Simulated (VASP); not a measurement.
# TaN in VASP: single point with PBEsol

Aim: the single point of TaN with PBEsol.

All numbers are computed with VASP 6.6.1; they aren't measurements. Logs are shortened: lines on timing, memory, paths and dates and some standing lists are left out, and cuts for length are marked.

## (1) The cell of the first run

The cell holds a slab with vacuum, 16 atoms: a = 2.904 Å, b = 10.410 Å, c = 19.508 Å, α = 90.00°, β = 90.00°, γ = 90.00°.

## (2) Single point, PBEsol

Input file INCAR:

```
SYSTEM = TaN
ALGO = Normal
DIPOL = 0.5 0.5 0.501
EDIFF = 1E-6
ENCUT = 520
GGA = PS
IDIPOL = 3
ISIF = 2
ISMEAR = 0
LASPH = .TRUE.
LCHARG = .FALSE.
LDIPOL = .TRUE.
LREAL = Auto
LWAVE = .FALSE.
NBANDS = 78
NELM = 100
PREC = Accurate
SIGMA = 0.1
```

Input file KPOINTS:

```
k-points
0
G
  12 4 1
  0 0 0
```

Input file POSCAR:

```
TaN
1.0
    2.9035873959      0.0000000000      0.0000000000
    0.0000000000     10.4101788287      0.0000000000
    0.0000000000      0.0000000000     19.5077396618
Ta N
8 8
Direct
    0.0000000000      0.7500000000      0.3844627891
    0.0000000000      0.2500000000      0.3844627891
    0.5000000000      0.0000000000      0.4614875964
    0.5000000000      0.5000000000      0.4614875964
    0.4996126886      0.7473091451      0.5428731057
    0.5003003803      0.2474695049      0.5429551959
    0.0005568716      0.4924407565      0.6157551296
   -0.0002119265     -0.0082890915      0.6156293115
    0.0000000000      0.0000000000      0.3844627891
    0.0000000000      0.5000000000      0.3844627891
   -0.0001587413      0.5931988290      0.5284371506
    0.0000719663      0.0932349773      0.5285108297
   -0.0003393637      0.8377313897      0.4752800240
    0.0002459308      0.3376884513      0.4752885216
   -0.0002896756      0.8081678213      0.6116464468
    0.0003524227      0.3089620672      0.6115623360
```

Potentials or basis: VASP PAW PBE potentials, release 64 (Ta_pv, N).

Command:

```sh
$ cat potpaw_PBE.64/Ta_pv/POTCAR potpaw_PBE.64/N/POTCAR > POTCAR
$ mpirun -np 1 vasp_std > vasp.out
```

OUTCAR:

```text
SYSTEM = TaN
   EDIFF = 1E-6
   ENCUT = 520
   GGA = PS
   ISIF = 2
   ISMEAR = 0
   LASPH = .TRUE.
   LREAL = Auto
   NELM = 100
   PREC = Accurate

 ion  position               nearest neighbor table
   1  0.000  0.750  0.384-  13 1.99  10 2.60   9 2.60   4 3.34   3 3.34   3 3.34   4 3.34   5 3.41
                             5 3.41
   2  0.000  0.250  0.384-  14 1.99  10 2.60   9 2.60   4 3.34   3 3.34   3 3.34   4 3.34   6 3.42
                             6 3.42
   3  0.500  0.000  0.461-   9 2.09   9 2.09  12 2.18  12 2.18  13 2.24  13 2.24   6 3.03   5 3.07
                             1 3.34   2 3.34   2 3.34   1 3.34   8 3.34   8 3.34
   4  0.500  0.500  0.461-  10 2.09  10 2.09  11 2.18  11 2.18  14 2.24  14 2.24   5 3.02   6 3.07
                             1 3.34   2 3.34   2 3.34   1 3.34   7 3.34   7 3.34
   5  0.500  0.747  0.543-  15 2.08  15 2.08  13 2.18  13 2.18  11 2.18  11 2.18   4 3.02   3 3.07
                             8 3.25   8 3.26   7 3.34   7 3.34   1 3.41   1 3.41
   6  0.500  0.247  0.543-  16 2.08  16 2.08  14 2.18  14 2.18  12 2.18  12 2.18   3 3.03   4 3.07
                             7 3.26   7 3.26   8 3.35   8 3.35   2 3.42   2 3.42
   7  0.001  0.492  0.616-  16 1.91  11 2.00   6 3.26   6 3.26   5 3.34   4 3.34   4 3.34   5 3.34

   8  1.000  0.992  0.616-  15 1.91  12 2.00   5 3.25   5 3.26   3 3.34   3 3.34   6 3.35   6 3.35

   9  0.000  0.000  0.384-   3 2.09   3 2.09   1 2.60   2 2.60
  10  0.000  0.500  0.384-   4 2.09   4 2.09   1 2.60   2 2.60
  11  1.000  0.593  0.528-   7 2.00   4 2.18   4 2.18   5 2.18   5 2.18
  12  0.000  0.093  0.529-   8 2.00   3 2.18   3 2.18   6 2.18   6 2.18
  13  1.000  0.838  0.475-   1 1.99   5 2.18   5 2.18   3 2.24   3 2.24
  14  0.000  0.338  0.475-   2 1.99   6 2.18   6 2.18   4 2.24   4 2.24
  15  1.000  0.808  0.612-   8 1.91   5 2.08   5 2.08
  16  0.000  0.309  0.612-   7 1.91   6 2.08   6 2.08

  LATTYP: Found a simple orthorhombic cell.
 ALAT       =     2.9035873959
 B/A-ratio  =     3.5852817254
 C/A-ratio  =     6.7184957785

  Lattice vectors:

 A1 = (   2.9035873959,   0.0000000000,   0.0000000000)
 A2 = (   0.0000000000,  10.4101788287,   0.0000000000)
 A3 = (   0.0000000000,   0.0000000000,  19.5077396618)

Analysis of symmetry for initial positions (statically):
=====================================================================
 Subroutine PRICEL returns:
 Original cell was already a primitive cell.

 Routine SETGRP: Setting up the symmetry group for a
 simple orthorhombic supercell.

 Subroutine GETGRP returns: Found  1 space group operations
 (whereof  1 operations were pure point group operations)
 out of a pool of  8 trial point group operations.

The static configuration has the point symmetry C_1 .

Analysis of symmetry for dynamics (positions and initial velocities):
=====================================================================
 Subroutine PRICEL returns:
 Original cell was already a primitive cell.

 Routine SETGRP: Setting up the symmetry group for a
 simple orthorhombic supercell.

 Subroutine GETGRP returns: Found  1 space group operations
 (whereof  1 operations were pure point group operations)
 out of a pool of  8 trial point group operations.

The dynamic configuration has the point symmetry C_1 .

 Subroutine INISYM returns: Found  1 space group operations
 (whereof  1 operations are pure point group operations),
 and found     1 'primitive' translations

----------------------------------------------------------------------------------------

                                     Primitive cell

  volume of cell :     589.6578

  direct lattice vectors                    reciprocal lattice vectors
     2.903587396  0.000000000  0.000000000     0.344401550  0.000000000  0.000000000
     0.000000000 10.410178829  0.000000000     0.000000000  0.096059829  0.000000000
     0.000000000  0.000000000 19.507739662     0.000000000  0.000000000  0.051261705

  length of vectors
     2.903587396 10.410178829 19.507739662     0.344401550  0.096059829  0.051261705

  position of ions in fractional coordinates (direct lattice)
     0.000000000  0.750000000  0.384462789
     0.000000000  0.250000000  0.384462789
     0.500000000  0.000000000  0.461487596
     0.500000000  0.500000000  0.461487596
     0.499612689  0.747309145  0.542873106
     0.500300380  0.247469505  0.542955196
[... 8 lines left out ...]
     0.999710324  0.808167821  0.611646447
     0.000352423  0.308962067  0.611562336

[... 32 lines left out ...]
     0.000000000  0.000000000  0.051261705     0.000000000  0.000000000  1.000000000

  Length of vectors
     0.028700129  0.024014957  0.051261705

  Shift w.r.t. Gamma in fractional coordinates (k-lattice)
     0.000000000  0.000000000  0.000000000

 Subroutine IBZKPT returns following result:
 ===========================================

 Found     26 irreducible k-points:

 Following reciprocal coordinates:
            Coordinates               Weight
  0.000000  0.000000  0.000000      1.000000
  0.083333  0.000000  0.000000      2.000000
  0.166667  0.000000  0.000000      2.000000
  0.250000  0.000000  0.000000      2.000000
  0.333333  0.000000  0.000000      2.000000
  0.416667  0.000000  0.000000      2.000000
[... 16 lines left out ...]
  0.250000  0.500000  0.000000      2.000000
  0.333333  0.500000  0.000000      2.000000
 [... further k-points ...]
   k-points           NKPTS =     26   k-points in BZ     NKDIM =     26   number of bands    NBANDS=     78
   number of dos      NEDOS =    301   number of ions     NIONS =     16
   total plane-waves  NPLWV = 288000
   dimension x,y,z NGX =    24 NGY =   80 NGZ =  150
   dimension x,y,z NGXF=    48 NGYF=  160 NGZF=  300
   ions per type =               8   8
   NGX,Y,Z   is equivalent  to a cutoff of  13.74, 12.78, 12.78 a.u.
   NGXF,Y,Z  is equivalent  to a cutoff of  27.48, 25.55, 25.57 a.u.
 SYSTEM =  TaN
   PREC   = accura    normal or accurate (medium, high low for compatibility)
   ISTART =      0    job   : 0-new  1-cont  2-samecut
   ICHARG =      2    charge: 1-file 2-atom 10-const
   ISPIN  =      1    spin polarized calculation?
   LNONCOLLINEAR =      F non collinear calculations
   LSORBIT =      F    spin-orbit coupling
   LASPH  =      T    aspherical Exc in radial PAW
   ENCUT  =  520.0 eV  38.22 Ry    6.18 a.u.   5.40 19.36 36.27*2*pi/ulx,y,z
   NELM   =    100;   NELMIN=  2; NELMDL= -5     # of ELM steps
   EDIFF  = 0.1E-05   stopping-criterion for ELM
   LREAL  =      T    real-space projection
   EDIFFG = 0.1E-04   stopping-criterion for IOM
   NSW    =      0    number of steps for IOM
   IBRION =     -1    ionic relax: 0-MD 1-quasi-New 2-CG
   NFREE  =      0    steps in history (QN), initial steepest desc. (CG)
   ISIF   =      2    stress and relaxation
   ISYM   =      2    0-nonsym 1-usesym 2-fastsym
   POTIM  = 0.5000    time-step for ionic-motion
   TEBEG  =    0.0;   TEEND  =   0.0 temperature during run
   PSTRESS=    0.0 pullay stress
   NELECT =     128.0000    total number of electrons
   NUPDOWN=      -1.0000    fix difference up-down
   EMIN   =  10.00;   EMAX   =-10.00  energy-range for DOS
   EFERMI =   0.00;   METHOD = LEGACY
   ISMEAR =     0;   SIGMA  =   0.10  broadening in eV -4-tet -1-fermi 0-gaus
   EFERMI_NEDOS =   21; number of points for ismear=-14 and -15
   IALGO  =     38    algorithm
   IMIX   =      4    mixing-type and parameters
     AMIX     =   0.40;   BMIX     =  1.00
     AMIX_MAG =   1.60;   BMIX_MAG =  1.00
  volume/ion in A,a.u.               =      36.85       248.70
  Fermi-wavevector in a.u.,A,eV,Ry     =   0.983886  1.859275 13.170872  0.968032
  Thomas-Fermi vector in A             =   2.115078
   LORBIT       =      0    0 simple, 1 ext, 2 COOP (PROOUT), +10 PAW based schemes
   GGA     = PS    functional components
   LHFCALC =     F    Hartree Fock is set to
   AEXX    =    0.0000 exact exchange contribution
   IVDW    =     0    specifies the selected vdW correction
   LEPSILON=     F    determine dielectric tensor
   LRPA    =     F    only Hartree local field effects (RPA)
 non-spin polarized calculation
 Gauss-broadening in eV      SIGMA  =   0.10
  energy-cutoff  :      520.00
  volume of cell :      589.66
 maximum number of plane-waves:     15957
 NGX is ok and might be reduce to    24

 dipolmoment           0.000000      0.000000      0.006254 electrons x Angstroem

 number of electron     127.9999998 magnetization

 dipolmoment           0.000000      0.000000     -0.080633 electrons x Angstroem

 Free energy of the ion-electron system (eV)
  ---------------------------------------------------
  ext. energy  EPLUGINS =         0.00000000
  ---------------------------------------------------
  free energy    TOTEN  =      -173.46621277 eV

  energy without entropy =     -173.42740593  energy(sigma->0) =     -173.44680935

 E-fermi :  -0.4952     XC(G=0):  -5.1570

 val. band max:       -0.4954049060   @ k =   0.0000   0.0000   0.0000
 cond. band min:      -0.4814030661   @ k =   0.3333  -0.2500   0.0000
 fundamental gap:      0.0140018399
 Fermi energy:        -0.4951907706

 k-point     1 :       0.0000    0.0000    0.0000
  band No.  band energies     occupation
      1     -36.0081      2.00000
      2     -35.9816      2.00000
      3     -35.9341      2.00000
      4     -35.8977      2.00000
      5     -35.7661      2.00000
      6     -35.7649      2.00000
[... 1885 lines left out ...]
     75       2.1118      0.00000
     76       2.1151      0.00000

 [... further k-points ...]

 [bands above 76 left out]

------------------------ aborting loop because EDIFF is reached ----------------------------------------

 vacuum level on the upper side and lower side of the slab       (xc-potential included)        -0.364         0.104

  FORCE on cell =-STRESS in cart. coord.  units (eV):
  Direction    XX          YY          ZZ          XY          YZ          ZX
  --------------------------------------------------------------------------------------
  -------------------------------------------------------------------------------------
  Total       -9.5690976    -32.0880752     -4.4031670      0.0012949     -6.4650082     -0.0077629
  in kB      -26.0004894    -87.1874960    -11.9639806      0.0035185    -17.5662728     -0.0210928
  external PRESSURE =     -41.7173220 kB  Pullay stress =       0.0000000 kB

 VOLUME and BASIS-vectors are now :
 -----------------------------------------------------------------------------
  energy-cutoff  :      520.00
  volume of cell :      589.66
      direct lattice vectors                 reciprocal lattice vectors
     2.903587396  0.000000000  0.000000000     0.344401550  0.000000000  0.000000000
     0.000000000 10.410178829  0.000000000     0.000000000  0.096059829  0.000000000
     0.000000000  0.000000000 19.507739662     0.000000000  0.000000000  0.051261705

 POSITION                                       TOTAL-FORCE (eV/Angst)
 -----------------------------------------------------------------------------------
      0.00000      7.80763      7.50000        -0.001750     -0.034833      1.147227
      0.00000      2.60254      7.50000         0.001219     -0.034526      1.148458
      1.45179      0.00000      9.00258        -0.002660     -2.146450     -1.683566
      1.45179      5.20509      9.00258         0.000074     -2.165476     -1.705184
      1.45067      7.77962     10.59023         0.008470     -0.013451     -0.010738
      1.45267      2.57620     10.59183        -0.003620     -0.016872     -0.017429
[... 8 lines left out ...]
      2.90275      8.41317     11.93184        -0.001621     -0.082357      0.032150
      0.00102      3.21635     11.93020        -0.000641     -0.089841      0.039105
 -----------------------------------------------------------------------------------
    total drift:                                0.000689     -0.003020     -0.006072

  FREE ENERGIE OF THE ION-ELECTRON SYSTEM (eV)
  ---------------------------------------------------
  free  energy   TOTEN  =      -173.4662127734 eV

  energy  without entropy=     -173.4274059291  energy(sigma->0) =     -173.44680935

 vacuum level on the upper side and lower side of the slab         3.150         3.634
```

Wall time 1.8 h (1 thread of Intel Xeon 8259CL, shared host); peak memory 1.1 GiB.

Results:

* Free energy: -173.4662 eV
* Largest force: 2.756 eV/Å
* Band gap on the k mesh: zero (bands 64 and 65 overlap by 0.14 eV)

Forces on the atoms (eV/Å):
```
Ta  -0.002 -0.035  1.147
Ta   0.001 -0.035  1.148
Ta  -0.003 -2.146 -1.684
Ta   0.000 -2.165 -1.705
Ta   0.008 -0.013 -0.011
Ta  -0.004 -0.017 -0.017
Ta  -0.008  0.088  0.078
Ta   0.003  0.095  0.079
N    0.001  2.192  0.459
N   -0.001  2.191  0.459
N    0.003  0.001 -0.020
N    0.002  0.004 -0.018
N    0.005  0.006  0.006
N   -0.003  0.007  0.006
N   -0.002 -0.082  0.032
N   -0.001 -0.090  0.039
```

Levels at points of the mesh, in eV from the Fermi level:
| k point | band 60 | band 61 | band 62 | band 63 | band 64 | band 65 | band 66 | band 67 | band 68 | band 69 |
| --- | --- | --- | --- | --- | --- | --- | --- | --- | --- | --- |
| (0.00, 0.00, 0.00) | -1.65 | -1.40 | -0.84 | -0.60 | -0.25 | -0.10 | 0.00 | 0.36 | 0.55 | 0.67 |
| (0.50, 0.00, 0.00) | -1.37 | -1.18 | -0.38 | -0.34 | -0.08 | 0.51 | 0.54 | 1.13 | 1.25 | 1.28 |
| (0.00, 0.50, 0.00) | -1.53 | -1.10 | -1.09 | -0.54 | -0.54 | 0.13 | 0.13 | 0.38 | 0.38 | 1.58 |
| (0.50, 0.50, 0.00) | -1.59 | -0.97 | -0.96 | -0.30 | -0.30 | 0.65 | 0.65 | 1.22 | 1.22 | 1.54 |

Caveat: the PAW data sets were made with another functional, which shifts forces and pressure a little; spin-orbit coupling is left out, which moves the levels of the heavy elements.
